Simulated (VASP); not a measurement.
# TiPbO3 (P4mm) in VASP: single point with LDA

Aim: the single point of TiPbO3 with LDA.

Everything below comes from runs of VASP 6.6.1. Logs are shortened: lines on timing, memory, paths and dates and some standing lists are left out, and cuts for length are marked.

### 1 The cell of the first run

It takes space group P4mm (No. 99, tetragonal). The conventional cell has a = 3.854 Å, b = 3.854 Å, c = 4.057 Å, α = 90.00°, β = 90.00°, γ = 90.00°. Ti (site symmetry 4mm) has 6 O at 1.78 to 2.28 Å within 2.4 Å. Pb (site symmetry 4mm) has 12 O at 2.50 to 3.13 Å and 8 Ti at 3.32 to 3.48 Å within 3.5 Å. Within 2.4 Å of O (site symmetry 4mm) lie 2 Ti at 1.78 to 2.28 Å. O (site symmetry 2mm) has 2 Ti at 1.95 Å and 2 Pb at 2.50 Å within 2.6 Å.

### 2 Single point, LDA, non-collinear spin, zero start, spin-orbit coupling

The input, INCAR:

```
PREC = Accurate
ENCUT = 600
EDIFF = 1E-6
ISMEAR = 0
SIGMA = 0.02
LREAL = F
LASPH = T
NELM = 200
ALGO = Normal
ISIF = 2
LWAVE = F
LCHARG = T
MAGMOM = 0 0 0 0 0 0 0 0 0 0 0 0 0 0 0
LORBIT = 11
LSORBIT = T
GGA_COMPAT = F
LORBMOM = T
LMAXMIX = 4
LVHAR = T
NBANDS = 59
```

The input, KPOINTS:

```
Automatic mesh
0
Gamma
  8 8 6
```

The input, POSCAR:

```
TiPbO3
1.0
    3.8537943827      0.0000000000      0.0000000000
    0.0000000000      3.8537943827      0.0000000000
    0.0000000000      0.0000000000      4.0574246188
Ti Pb O
1 1 3
Direct
    0.5000000000      0.5000000000      0.5415049395
    0.0000000000      0.0000000000      0.0075125575
    0.5000000000      0.5000000000      0.1035205678
    0.5000000000      0.0000000000      0.6143309676
    0.0000000000      0.5000000000      0.6143309676
```

Potentials or basis: VASP PAW LDA potentials, release 64 (Ti_sv, Pb_d, O).

The run is started by

```
> cat potpaw_LDA.64/Ti_sv/POTCAR potpaw_LDA.64/Pb_d/POTCAR potpaw_LDA.64/O/POTCAR > POTCAR
> mpirun -np 1 vasp_ncl > vasp.out
```

OUTCAR:

```text
PREC = Accurate
   ENCUT = 600
   EDIFF = 1E-6
   ISMEAR = 0
   LREAL = F
   LASPH = T
   NELM = 200
   ISIF = 2
   LORBIT = 11
   LSORBIT = T

 ion  position               nearest neighbor table
   1  0.500  0.500  0.542-   3 1.78   4 1.95   5 1.95   4 1.95   5 1.95   3 2.28   2 3.32   2 3.32
                             2 3.32   2 3.32   2 3.48   2 3.48   2 3.48   2 3.48
   2  0.000  0.000  0.008-   4 2.50   5 2.50   5 2.50   4 2.50   3 2.75   3 2.75   3 2.75   3 2.75
                             1 3.32   1 3.32   1 3.32   1 3.32   1 3.48   1 3.48   1 3.48   1 3.48
   3  0.500  0.500  0.104-   1 1.78   1 2.28   2 2.75   2 2.75   2 2.75   2 2.75
   4  0.500  0.000  0.614-   1 1.95   1 1.95   2 2.50   2 2.50
   5  0.000  0.500  0.614-   1 1.95   1 1.95   2 2.50   2 2.50

  LATTYP: Found a simple tetragonal cell.
 ALAT       =     3.8537943827
 C/A-ratio  =     1.0528388948

  Lattice vectors:

 A1 = (   3.8537943827,   0.0000000000,   0.0000000000)
 A2 = (   0.0000000000,   3.8537943827,   0.0000000000)
 A3 = (   0.0000000000,   0.0000000000,   4.0574246188)

Analysis of symmetry for initial positions (statically):
=====================================================================
 Subroutine PRICEL returns:
 Original cell was already a primitive cell.

 Routine SETGRP: Setting up the symmetry group for a
 simple tetragonal supercell.

 Subroutine GETGRP returns: Found  8 space group operations
 (whereof  8 operations were pure point group operations)
 out of a pool of 16 trial point group operations.

The static configuration has the point symmetry C_4v.

Analysis of symmetry for dynamics (positions and initial velocities):
=====================================================================
 Subroutine PRICEL returns:
 Original cell was already a primitive cell.

 Routine SETGRP: Setting up the symmetry group for a
 simple tetragonal supercell.

 Subroutine GETGRP returns: Found  8 space group operations
 (whereof  8 operations were pure point group operations)
 out of a pool of 16 trial point group operations.

The dynamic configuration has the point symmetry C_4v.

Analysis of structural, dynamic, and magnetic symmetry:
=====================================================================
 Subroutine PRICEL returns:
 Original cell was already a primitive cell.

 Routine SETGRP: Setting up the symmetry group for a
 simple tetragonal supercell.

 Subroutine GETGRP returns: Found  8 space group operations
 (whereof  8 operations were pure point group operations)
 out of a pool of 16 trial point group operations.

The overall configuration has the point symmetry C_4v.

 Subroutine INISYM returns: Found  8 space group operations
 (whereof  8 operations are pure point group operations),
 and found     1 'primitive' translations

----------------------------------------------------------------------------------------

                                     Primitive cell

  volume of cell :      60.2598

  direct lattice vectors                    reciprocal lattice vectors
     3.853794383  0.000000000  0.000000000     0.259484524  0.000000000  0.000000000
     0.000000000  3.853794383  0.000000000     0.000000000  0.259484524  0.000000000
     0.000000000  0.000000000  4.057424619     0.000000000  0.000000000  0.246461757

  length of vectors
     3.853794383  3.853794383  4.057424619     0.259484524  0.259484524  0.246461757

  position of ions in fractional coordinates (direct lattice)
     0.500000000  0.500000000  0.541504940
     0.000000000  0.000000000  0.007512558
     0.500000000  0.500000000  0.103520568
     0.500000000  0.000000000  0.614330968
     0.000000000  0.500000000  0.614330968

  ion indices of the primitive-cell ions
   primitive index   ion index
                 1           1
                 2           2
                 3           3
                 4           4
                 5           5

----------------------------------------------------------------------------------------

 KPOINTS: Automatic mesh

Automatic generation of k-mesh.
 Grid dimensions read from file:
 generate k-points for:    8    8    6

 Generating k-lattice:

  Cartesian coordinates                     Fractional coordinates (reciprocal lattice)
     0.032435565  0.000000000  0.000000000     0.125000000  0.000000000  0.000000000
     0.000000000  0.032435565  0.000000000     0.000000000  0.125000000  0.000000000
     0.000000000  0.000000000  0.041076959     0.000000000  0.000000000  0.166666667

  Length of vectors
     0.032435565  0.032435565  0.041076959

  Shift w.r.t. Gamma in fractional coordinates (k-lattice)
     0.000000000  0.000000000  0.000000000

 Subroutine IBZKPT returns following result:
[... 74 lines left out ...]
   GGA     = CA    functional components
   LHFCALC =     F    Hartree Fock is set to
   AEXX    =    0.0000 exact exchange contribution
   IVDW    =     0    specifies the selected vdW correction
   LEPSILON=     F    determine dielectric tensor
   LRPA    =     F    only Hartree local field effects (RPA)
 Gauss-broadening in eV      SIGMA  =   0.02
  energy-cutoff  :      600.00
  volume of cell :       60.26
 maximum number of plane-waves:      4088
   NGX = 15   NGY = 15   NGZ = 17

 number of electron      44.0000001 magnetization      -0.0000000     -0.0000000     -0.0000000

 number of electron      44.0000001 magnetization       0.0000000     -0.0000000      0.0000000

 number of electron      44.0000001 magnetization       0.0000000      0.0000000      0.0000000

 number of electron      44.0000001 magnetization      -0.0000000     -0.0000000      0.0000000

 Free energy of the ion-electron system (eV)
  ---------------------------------------------------
  ext. energy  EPLUGINS =         0.00000000
  ---------------------------------------------------
  free energy    TOTEN  =       -42.27050323 eV

  energy without entropy =      -42.27050323  energy(sigma->0) =      -42.27050323

 E-fermi :   6.6725     XC(G=0): -12.1181

 val. band max:        6.4835235521   @ k =   0.5000   0.0000   0.0000
 cond. band min:       7.9825011717   @ k =   0.0000   0.0000   0.5000
 fundamental gap:      1.4989776196
 Fermi energy:         6.6725236744

 k-point     1 :       0.0000    0.0000    0.0000
  band No.  band energies     occupation
      1     -49.6700      1.00000
      2     -49.6700      1.00000
      3     -26.7928      1.00000
      4     -26.7928      1.00000
      5     -26.1720      1.00000
      6     -26.1720      1.00000
[... 1405 lines left out ...]
     55      12.0577      0.00000
     56      12.0577      0.00000

 [... further k-points ...]

 [bands above 56 left out]

------------------------ aborting loop because EDIFF is reached ----------------------------------------

  FORCE on cell =-STRESS in cart. coord.  units (eV):
  Direction    XX          YY          ZZ          XY          YZ          ZX
  --------------------------------------------------------------------------------------
  -------------------------------------------------------------------------------------
  Total        0.1963330      0.1963330      0.2677966      0.0000000      0.0000000      0.0000000
  in kB        5.2200712      5.2200712      7.1201342      0.0000000      0.0000000      0.0000000
  external PRESSURE =       5.8534256 kB  Pullay stress =       0.0000000 kB

 VOLUME and BASIS-vectors are now :
 -----------------------------------------------------------------------------
  energy-cutoff  :      600.00
  volume of cell :       60.26
      direct lattice vectors                 reciprocal lattice vectors
     3.853794383  0.000000000  0.000000000     0.259484524  0.000000000  0.000000000
     0.000000000  3.853794383  0.000000000     0.000000000  0.259484524  0.000000000
     0.000000000  0.000000000  4.057424619     0.000000000  0.000000000  0.246461757

 POSITION                                       TOTAL-FORCE (eV/Angst)
 -----------------------------------------------------------------------------------
      1.92690      1.92690      2.19712         0.000000      0.000000      0.137662
      0.00000      0.00000      0.03048         0.000000     -0.000000     -0.022805
      1.92690      1.92690      0.42003         0.000000      0.000000     -0.175929
      1.92690      0.00000      2.49260         0.000000     -0.000000      0.030536
      0.00000      1.92690      2.49260        -0.000000      0.000000      0.030536
 -----------------------------------------------------------------------------------
    total drift:                                0.000000     -0.000000      0.000376

  FREE ENERGIE OF THE ION-ELECTRON SYSTEM (eV)
  ---------------------------------------------------
  free  energy   TOTEN  =       -42.2705032278 eV

  energy  without entropy=      -42.2705032278  energy(sigma->0) =      -42.27050323

 orbital moment (x)

 # of ion     p       d       tot
 ----------------------------------------
  1        -0.000   0.000   0.000
  2        -0.000  -0.000  -0.000
  3        -0.000   0.000  -0.000
  4         0.000   0.000   0.000
  5        -0.000   0.000  -0.000
 ----------------------------------------
           -0.000   0.000   0.000

 orbital moment (y)

 # of ion     p       d       tot
 ----------------------------------------
  1         0.000   0.000   0.000
  2        -0.000   0.000  -0.000
  3        -0.000   0.000  -0.000
  4         0.000   0.000   0.000
  5         0.000   0.000   0.000
 ----------------------------------------
           -0.000   0.000  -0.000

 orbital moment (z)

 # of ion     p       d       tot
 ----------------------------------------
  1         0.000   0.000   0.000
  2         0.000  -0.000  -0.000
  3         0.000   0.000   0.000
  4         0.000   0.000   0.000
  5         0.000   0.000   0.000
 ----------------------------------------
            0.000   0.000   0.000

 Spin-Orbit-Coupling matrix elements

 Ion:    1  E_soc:     -0.0103448
 l=   1
     0.0000000    -0.0016712    -0.0016512
    -0.0016712     0.0000000    -0.0016712
    -0.0016512    -0.0016712     0.0000000
 l=   2
     0.0000000    -0.0000145     0.0000000    -0.0000145    -0.0000368
    -0.0000145     0.0000000    -0.0000419    -0.0000104    -0.0000094
     0.0000000    -0.0000419     0.0000000    -0.0000419     0.0000000
    -0.0000145    -0.0000104    -0.0000419     0.0000000    -0.0000094
    -0.0000368    -0.0000094     0.0000000    -0.0000094     0.0000000
 l=   3
     0.0000000     0.0000000     0.0000000     0.0000000     0.0000000     0.0000000     0.0000000
     0.0000000     0.0000000     0.0000000     0.0000000     0.0000000     0.0000000     0.0000000
     0.0000000     0.0000000     0.0000000     0.0000000     0.0000000     0.0000000     0.0000000
     0.0000000     0.0000000     0.0000000     0.0000000     0.0000000     0.0000000     0.0000000
[... 69 lines left out ...]
 l=   2
     0.0000000     0.0000000     0.0000000     0.0000000     0.0000000
     0.0000000     0.0000000     0.0000000     0.0000000     0.0000000
     0.0000000     0.0000000     0.0000000     0.0000000     0.0000000
     0.0000000     0.0000000     0.0000000     0.0000000     0.0000000
     0.0000000     0.0000000     0.0000000     0.0000000     0.0000000
 l=   3
     0.0000000     0.0000000     0.0000000     0.0000000     0.0000000     0.0000000     0.0000000
     0.0000000     0.0000000     0.0000000     0.0000000     0.0000000     0.0000000     0.0000000
     0.0000000     0.0000000     0.0000000     0.0000000     0.0000000     0.0000000     0.0000000
     0.0000000     0.0000000     0.0000000     0.0000000     0.0000000     0.0000000     0.0000000
     0.0000000     0.0000000     0.0000000     0.0000000     0.0000000     0.0000000     0.0000000
     0.0000000     0.0000000     0.0000000     0.0000000     0.0000000     0.0000000     0.0000000
     0.0000000     0.0000000     0.0000000     0.0000000     0.0000000     0.0000000     0.0000000

 total charge

# of ion       s       p       d       tot
------------------------------------------
    1        2.243   6.315   1.866  10.423
    2        1.513   0.435   9.874  11.823
    3        1.567   3.426   0.000   4.993
    4        1.559   3.454   0.000   5.013
    5        1.559   3.454   0.000   5.013
--------------------------------------------------
tot          8.441  17.085  11.740  37.265

 magnetization (x)

# of ion       s       p       d       tot
------------------------------------------
    1        0.000  -0.000  -0.000  -0.000
    2        0.000   0.000   0.000   0.000
    3        0.000   0.000   0.000   0.000
    4        0.000  -0.000   0.000  -0.000
    5        0.000   0.000   0.000   0.000
--------------------------------------------------
tot          0.000  -0.000  -0.000  -0.000

 magnetization (y)

# of ion       s       p       d       tot
------------------------------------------
    1        0.000   0.000   0.000   0.000
    2        0.000   0.000   0.000   0.000
    3       -0.000  -0.000   0.000  -0.000
    4       -0.000  -0.000   0.000  -0.000
    5        0.000   0.000   0.000   0.000
--------------------------------------------------
tot          0.000  -0.000   0.000  -0.000

 magnetization (z)

# of ion       s       p       d       tot
------------------------------------------
    1        0.000   0.000   0.000   0.000
    2        0.000   0.000   0.000   0.000
    3        0.000  -0.000   0.000  -0.000
    4        0.000   0.000   0.000   0.000
    5       -0.000   0.000   0.000  -0.000
--------------------------------------------------
tot          0.000  -0.000   0.000  -0.000
```

Run time: 26 min. Hardware: 1 thread of Intel Xeon 8259CL, shared host; peak memory 0.64 GiB.

Results:

```yaml
Free_energy: -42.2705 eV
Pressure: 0.6 GPa
Largest_force: 0.176 eV/Å
Net_moment: 0.00 μB per cell
Valence_electrons_inside_the_program's_atomic_spheres: Ti 10.42; Pb 11.82; O 4.99, 5.01 (each value once)
```

Forces in eV/Å, atoms in the order of the input:
```
Ti   0.000  0.000  0.138
Pb   0.000  0.000 -0.023
O    0.000  0.000 -0.176
O    0.000  0.000  0.031
O    0.000  0.000  0.031
```

Moments on the atoms (μB; x, y, z):
```
Ti  0.00 0.00 0.00
Pb  0.00 0.00 0.00
O   0.00 0.00 0.00
O   0.00 0.00 0.00
O   0.00 0.00 0.00
```
